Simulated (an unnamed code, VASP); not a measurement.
# CsCl: VASP beside the unnamed code

```xyz
2
Lattice="0.0000 3.5100 3.3696 3.5100 0.0000 3.3696 3.5100 3.5100 0.0000" Properties=species:S:1:pos:R:3 pbc="T T T"
Cs    0.0000    0.0000    0.0000
Cl    3.5100    3.5100    3.3696
```

Change from the starting cell: strain +0.000 along x and y, -0.040 along z, atoms carried along.

Alike in both runs: task single point; functional PBEsol; k mesh 6 × 6 × 6; occupations gaussian, width 0.05 eV; no spin polarisation.

|  | VASP | unnamed code |
| --- | --- | --- |
| version | VASP 6.6.1 | unnamed code |
| potentials or method | VASP PAW PBE potentials, release 64 (Cs_sv, Cl), cutoff 500 eV | scalar-relativistic, plane waves, PAW |
| valence electrons in the cell | 16 | 16 |

VASP gave:

```
gap on the k mesh at the Fermi level (eV)                     : 4.76
least direct gap on the mesh (eV)                             : 4.82
pressure (GPa)                                                : -0.1
traceless stress, the component that is largest in VASP (GPa) : 0.83
```

Problem. Estimate the unnamed code's values.

Solution. gap on the k mesh at the Fermi level (eV): 4.77; least direct gap on the mesh (eV): 4.83; pressure (GPa): -0.1; traceless stress, the component that is largest in VASP (GPa): 0.80.

VASP's potentials were made for PBE, not for PBEsol.

Spin-orbit coupling is off throughout.
